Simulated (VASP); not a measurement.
A run of VASP 6.6.1:

The input POSCAR:

```
AlRu
1.0
    0.0000000000      2.4182769634      2.4182769634
    2.4182769634      0.0000000000      2.4182769634
    2.4182769634      2.4182769634      0.0000000000
Ru Al
1 1
Direct
    0.0000000000      0.0000000000      0.0000000000
    0.5000000000      0.5000000000      0.5000000000
```

Contents of INCAR.step1:

```
SYSTEM = AlRu
PREC = Accurate
ENCUT = 550
ISMEAR = -1
SIGMA = 0.05
LREAL = .FALSE.
LASPH = .TRUE.
NELM = 120
NBANDS = 16
GGA = PE
ALGO = Normal
EDIFF = 1E-5
LWAVE = .TRUE.
LCHARG = .FALSE.
GGA_COMPAT = .FALSE.
```

Contents of INCAR.step2:

```
SYSTEM = AlRu
PREC = Accurate
ENCUT = 550
EDIFF = 1E-6
ISMEAR = -1
SIGMA = 0.05
LREAL = .FALSE.
LASPH = .TRUE.
NELM = 120
ALGO = Normal
ISIF = 2
LWAVE = .FALSE.
LCHARG = .TRUE.
METAGGA = R2SCAN
LMIXTAU = .TRUE.
LELF = .TRUE.
LVHAR = .TRUE.
NBANDS = 16
ISTART = 1
GGA_COMPAT = .FALSE.
```

File KPOINTS:

```
regular mesh
0
G
  13 13 13
  0 0 0
```

Potentials or basis: VASP PAW PBE potentials, release 64 (Ru_pv, Al).

Command:

```sh
$ cat potpaw_PBE.64/Ru_pv/POTCAR potpaw_PBE.64/Al/POTCAR > POTCAR
$ cp INCAR.step1 INCAR
$ mpirun -np 1 vasp_std > vasp.out
$ cp INCAR.step2 INCAR
$ mpirun -np 1 vasp_std > vasp.out
```

Hardware: 1 thread of Intel Xeon 8481C, with other jobs on the host.

Question: How long does it take, and how much memory?

Answer: It took 93 s on 1 thread of Intel Xeon 8481C, with other jobs on the host, peak memory 0.19 GiB. Counts: k points 84.
